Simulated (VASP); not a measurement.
# CsNa3 (I4mm) in VASP: further runs

Runs on CsNa3. Level: LDA. Tasks: single point.

Program: VASP 6.6.1. These are calculated values, not measurements. Logs are shortened: lines on timing, memory, paths and dates and some standing lists are left out, and cuts for length are marked.

**1. The cell of the first run**

The structure is tetragonal, space group I4mm (No. 107). Conventional cell: a = 6.691 Å, b = 6.691 Å, c = 9.462 Å, α = 90.00°, β = 90.00°, γ = 90.00°. Cs (site symmetry 4mm) has 14 Na at 4.10 to 4.83 Å within 5.4 Å. Na (site symmetry 2mm) has 10 Na at 4.04 to 4.73 Å and 4 Cs at 4.10 Å within 5.3 Å. Na (site symmetry 4mm) has 8 Na at 4.04 to 4.16 Å and 6 Cs at 4.63 to 4.83 Å within 5.3 Å.

**2. Single point, LDA**

INCAR reads:

```
SYSTEM = CsNa3
ALGO = Normal ; EDIFF = 1E-6
ENCUT = 500 ; GGA = CA
GGA_COMPAT = .False. ; ISIF = 2
ISMEAR = 1 ; LASPH = .True.
LCHARG = .True. ; LELF = .True.
LREAL = .False. ; LVHAR = .True.
LWAVE = .False. ; NBANDS = 23
NELM = 120 ; PREC = Accurate
SIGMA = 0.1
```

KPOINTS reads:

```
k-points
0
Gamma
  4 4 4
  0 0 0
```

POSCAR reads:

```
CsNa3
1.0
    0.0000000000      4.7311220000      4.7311220000
    4.7311220000      0.0000000000      4.7311220000
    4.7311220000      4.7311220000      0.0000000000
Cs Na
1 3
Direct
    0.0000000000      0.0000000000      0.0000000000
    0.2500000000      0.2500000000      0.2500000000
    0.7500000000      0.7500000000      0.7500000000
    0.5105683176      0.5105683176      0.4894316824
```

Potentials or basis: VASP PAW LDA potentials, release 64 (Cs_sv, Na_pv).

The run is started by

```console
> cat potpaw_LDA.64/Cs_sv/POTCAR potpaw_LDA.64/Na_pv/POTCAR > POTCAR
> mpirun -np 1 vasp_std > vasp.out
```

OUTCAR:

```text
SYSTEM = CsNa3
   EDIFF = 1E-6
   ENCUT = 500
   GGA = CA
   ISIF = 2
   ISMEAR = 1
   LASPH = .True.
   LREAL = .False.
   NELM = 120
   PREC = Accurate

 ion  position               nearest neighbor table
   1  0.000  0.000  0.000-
   2  0.250  0.250  0.250-
   3  0.750  0.750  0.750-
   4  0.511  0.511  0.489-

  LATTYP: Found a face centered cubic cell.
 ALAT       =     9.4622440000

  Lattice vectors:

 A1 = (   0.0000000000,   4.7311220000,   4.7311220000)
 A2 = (   4.7311220000,   0.0000000000,   4.7311220000)
 A3 = (   4.7311220000,   4.7311220000,   0.0000000000)

Analysis of symmetry for initial positions (statically):
=====================================================================
 Subroutine PRICEL returns:
 Original cell was already a primitive cell.

 Routine SETGRP: Setting up the symmetry group for a
 face centered cubic supercell.

 Subroutine GETGRP returns: Found  8 space group operations
 (whereof  8 operations were pure point group operations)
 out of a pool of 48 trial point group operations.

The static configuration has the point symmetry C_4v.

Analysis of symmetry for dynamics (positions and initial velocities):
=====================================================================
 Subroutine PRICEL returns:
 Original cell was already a primitive cell.

 Routine SETGRP: Setting up the symmetry group for a
 face centered cubic supercell.

 Subroutine GETGRP returns: Found  8 space group operations
 (whereof  8 operations were pure point group operations)
 out of a pool of 48 trial point group operations.

The dynamic configuration has the point symmetry C_4v.

 Subroutine INISYM returns: Found  8 space group operations
 (whereof  8 operations are pure point group operations),
 and found     1 'primitive' translations

----------------------------------------------------------------------------------------

                                     Primitive cell

  volume of cell :     211.7983

  direct lattice vectors                    reciprocal lattice vectors
     0.000000000  4.731122000  4.731122000    -0.105683176  0.105683176  0.105683176
     4.731122000  0.000000000  4.731122000     0.105683176 -0.105683176  0.105683176
     4.731122000  4.731122000  0.000000000     0.105683176  0.105683176 -0.105683176

  length of vectors
     6.690816898  6.690816898  6.690816898     0.183048631  0.183048631  0.183048631

  position of ions in fractional coordinates (direct lattice)
     0.000000000  0.000000000  0.000000000
     0.250000000  0.250000000  0.250000000
     0.750000000  0.750000000  0.750000000
     0.510568318  0.510568318  0.489431682

  ion indices of the primitive-cell ions
   primitive index   ion index
                 1           1
                 2           2
                 3           3
                 4           4

----------------------------------------------------------------------------------------

 KPOINTS: k-points

Automatic generation of k-mesh.
 Grid dimensions read from file:
 generate k-points for:    4    4    4

 Generating k-lattice:

  Cartesian coordinates                     Fractional coordinates (reciprocal lattice)
    -0.026420794  0.026420794  0.026420794     0.250000000  0.000000000  0.000000000
     0.026420794 -0.026420794  0.026420794     0.000000000  0.250000000  0.000000000
     0.026420794  0.026420794 -0.026420794     0.000000000  0.000000000  0.250000000

  Length of vectors
     0.045762158  0.045762158  0.045762158

  Shift w.r.t. Gamma in fractional coordinates (k-lattice)
     0.000000000  0.000000000  0.000000000

 Subroutine IBZKPT returns following result:
 ===========================================

 Found     13 irreducible k-points:

 Following reciprocal coordinates:
            Coordinates               Weight
  0.000000  0.000000  0.000000      1.000000
  0.250000  0.000000  0.000000      8.000000
  0.500000  0.000000  0.000000      4.000000
  0.250000  0.250000  0.000000      2.000000
  0.000000  0.250000  0.250000      4.000000
  0.500000  0.250000  0.000000      8.000000
  0.000000  0.500000  0.250000     16.000000
 -0.250000  0.250000  0.000000      4.000000
  0.000000 -0.250000  0.250000      8.000000
  0.500000  0.500000  0.000000      1.000000
  0.000000  0.500000  0.500000      2.000000
 -0.250000  0.500000  0.250000      4.000000
  0.250000 -0.250000  0.500000      2.000000
   k-points           NKPTS =     13   k-points in BZ     NKDIM =     13   number of bands    NBANDS=     23
   number of dos      NEDOS =    301   number of ions     NIONS =      4
   total plane-waves  NPLWV = 125000
   dimension x,y,z NGX =    50 NGY =   50 NGZ =   50
   dimension x,y,z NGXF=   100 NGYF=  100 NGZF=  100
   ions per type =               1   3
   NGX,Y,Z   is equivalent  to a cutoff of  12.42, 12.42, 12.42 a.u.
   NGXF,Y,Z  is equivalent  to a cutoff of  24.85, 24.85, 24.85 a.u.
 SYSTEM =  CsNa3
   PREC   = accura    normal or accurate (medium, high low for compatibility)
   ISTART =      0    job   : 0-new  1-cont  2-samecut
   ICHARG =      2    charge: 1-file 2-atom 10-const
   ISPIN  =      1    spin polarized calculation?
   LNONCOLLINEAR =      F non collinear calculations
   LSORBIT =      F    spin-orbit coupling
   LASPH  =      T    aspherical Exc in radial PAW
   ENCUT  =  500.0 eV  36.75 Ry    6.06 a.u.  12.20 12.20 12.20*2*pi/ulx,y,z
   NELM   =    120;   NELMIN=  2; NELMDL= -5     # of ELM steps
   EDIFF  = 0.1E-05   stopping-criterion for ELM
   LREAL  =      F    real-space projection
[... 7 lines left out ...]
   TEBEG  =    0.0;   TEEND  =   0.0 temperature during run
   PSTRESS=    0.0 pullay stress
   NELECT =      30.0000    total number of electrons
   NUPDOWN=      -1.0000    fix difference up-down
   EMIN   =  10.00;   EMAX   =-10.00  energy-range for DOS
   EFERMI =   0.00;   METHOD = LEGACY
   ISMEAR =     1;   SIGMA  =   0.10  broadening in eV -4-tet -1-fermi 0-gaus
   EFERMI_NEDOS =   21; number of points for ismear=-14 and -15
   IALGO  =     38    algorithm
   IMIX   =      4    mixing-type and parameters
     AMIX     =   0.40;   BMIX     =  1.00
     AMIX_MAG =   1.60;   BMIX_MAG =  1.00
  volume/ion in A,a.u.               =      52.95       357.32
  Fermi-wavevector in a.u.,A,eV,Ry     =   0.853377  1.612649  9.908482  0.728253
  Thomas-Fermi vector in A             =   1.969810
   LORBIT       =      0    0 simple, 1 ext, 2 COOP (PROOUT), +10 PAW based schemes
   GGA     = CA    functional components
   LHFCALC =     F    Hartree Fock is set to
   AEXX    =    0.0000 exact exchange contribution
   IVDW    =     0    specifies the selected vdW correction
   LEPSILON=     F    determine dielectric tensor
   LRPA    =     F    only Hartree local field effects (RPA)
 non-spin polarized calculation
 Methfessel and Paxton  Order N= 1 SIGMA  =   0.10
  energy-cutoff  :      500.00
  volume of cell :      211.80
 maximum number of plane-waves:      5410
 NGX is ok and might be reduce to    50

 number of electron      30.0000004 magnetization

 Free energy of the ion-electron system (eV)
  ---------------------------------------------------
  ext. energy  EPLUGINS =         0.00000000
  ---------------------------------------------------
  free energy    TOTEN  =        -5.02975546 eV

  energy without entropy =       -5.02869293  energy(sigma->0) =       -5.02940128

 E-fermi :   0.2633     XC(G=0):  -6.3770

 val. band max:        0.2536849464   @ k =  -0.2500   0.2500   0.0000
 cond. band min:       0.2642164897   @ k =   0.0000   0.5000   0.5000
 fundamental gap:      0.0105315433
 Fermi energy:         0.2632926602

 k-point     1 :       0.0000    0.0000    0.0000
  band No.  band energies     occupation
      1     -24.9695      2.00000
      2     -24.9695      2.00000
      3     -24.9695      2.00000
      4     -24.9686      2.00000
      5     -24.9683      2.00000
      6     -24.9683      2.00000
[... 15 lines left out ...]
     22       2.8624      0.00000
     23       2.8701      0.00000

 k-point     2 :       0.2500    0.0000    0.0000
  band No.  band energies     occupation
      1     -24.9695      2.00000
      2     -24.9694      2.00000
      3     -24.9694      2.00000
      4     -24.9687      2.00000
      5     -24.9684      2.00000
      6     -24.9684      2.00000
[... 15 lines left out ...]
     22       3.7438      0.00000
     23       3.7442      0.00000

 k-point     3 :       0.5000    0.0000    0.0000
  band No.  band energies     occupation
      1     -24.9694      2.00000
      2     -24.9693      2.00000
      3     -24.9691      2.00000
      4     -24.9691      2.00000
      5     -24.9686      2.00000
      6     -24.9685      2.00000
[... 15 lines left out ...]
     22       3.2051      0.00000
     23       3.2059      0.00000

 k-point     4 :       0.2500    0.2500    0.0000
  band No.  band energies     occupation
      1     -24.9696      2.00000
      2     -24.9696      2.00000
      3     -24.9692      2.00000
      4     -24.9689      2.00000
      5     -24.9682      2.00000
      6     -24.9682      2.00000
[... 15 lines left out ...]
     22       3.5577      0.00000
     23       4.1361      0.00000

 k-point     5 :       0.0000    0.2500    0.2500
  band No.  band energies     occupation
      1     -24.9697      2.00000
      2     -24.9696      2.00000
      3     -24.9690      2.00000
      4     -24.9688      2.00000
      5     -24.9685      2.00000
      6     -24.9681      2.00000
[... 148 lines left out ...]
 k-point    11 :       0.0000    0.5000    0.5000
  band No.  band energies     occupation
      1     -24.9701      2.00000
      2     -24.9698      2.00000
      3     -24.9693      2.00000
      4     -24.9687      2.00000
      5     -24.9685      2.00000
      6     -24.9678      2.00000
[... 15 lines left out ...]
     22       3.4083      0.00000
     23       5.0678      0.00000

 k-point    12 :      -0.2500    0.5000    0.2500
  band No.  band energies     occupation
      1     -24.9699      2.00000
      2     -24.9697      2.00000
      3     -24.9691      2.00000
      4     -24.9688      2.00000
      5     -24.9684      2.00000
      6     -24.9681      2.00000
[... 15 lines left out ...]
     22       3.6295      0.00000
     23       4.7244      0.00000

 k-point    13 :       0.2500   -0.2500    0.5000
  band No.  band energies     occupation
      1     -24.9701      2.00000
      2     -24.9693      2.00000
      3     -24.9691      2.00000
      4     -24.9691      2.00000
      5     -24.9687      2.00000
      6     -24.9678      2.00000
[... 15 lines left out ...]
     22       3.6288      0.00000
     23       4.7267      0.00000

------------------------ aborting loop because EDIFF is reached ----------------------------------------

  FORCE on cell =-STRESS in cart. coord.  units (eV):
  Direction    XX          YY          ZZ          XY          YZ          ZX
  --------------------------------------------------------------------------------------
  -------------------------------------------------------------------------------------
  Total       -0.7521004     -0.7521004     -0.7503204      0.0000000      0.0000000      0.0000000
  in kB       -5.6893670     -5.6893670     -5.6759021      0.0000000      0.0000000      0.0000000
  external PRESSURE =      -5.6848787 kB  Pullay stress =       0.0000000 kB

 VOLUME and BASIS-vectors are now :
 -----------------------------------------------------------------------------
  energy-cutoff  :      500.00
  volume of cell :      211.80
      direct lattice vectors                 reciprocal lattice vectors
     0.000000000  4.731122000  4.731122000    -0.105683176  0.105683176  0.105683176
     4.731122000  0.000000000  4.731122000     0.105683176 -0.105683176  0.105683176
     4.731122000  4.731122000  0.000000000     0.105683176  0.105683176 -0.105683176

 POSITION                                       TOTAL-FORCE (eV/Angst)
 -----------------------------------------------------------------------------------
      0.00000      0.00000      0.00000         0.000000      0.000000      0.015705
      2.36556      2.36556      2.36556        -0.000000     -0.000000      0.004269
      7.09668      7.09668      7.09668         0.000000      0.000000      0.004269
      4.73112      4.73112      4.83112         0.000000      0.000000     -0.024243
 -----------------------------------------------------------------------------------
    total drift:                               -0.000000     -0.000000     -0.000002

  FREE ENERGIE OF THE ION-ELECTRON SYSTEM (eV)
  ---------------------------------------------------
  free  energy   TOTEN  =        -5.0297554607 eV

  energy  without entropy=       -5.0286929308  energy(sigma->0) =       -5.02940128
```

Run time: 1.9 min. Hardware: 1 thread of Intel Xeon 8481C, shared host; peak memory 0.28 GiB.

Results:

```
Free energy            : -5.0298 eV
Pressure               : -0.6 GPa
Largest force          : 0.024 eV/Å
Band gap on the k mesh : zero (bands 15 and 16 overlap by 1.64 eV)
```

Forces in eV/Å, atoms in the order of the input:
```
Cs   0.000  0.000  0.016
Na   0.000  0.000  0.004
Na   0.000  0.000  0.004
Na   0.000  0.000 -0.024
```

Caveat: spin-orbit coupling is left out, which moves the levels of the heavy elements.

(Continued in part 2 of 2.)
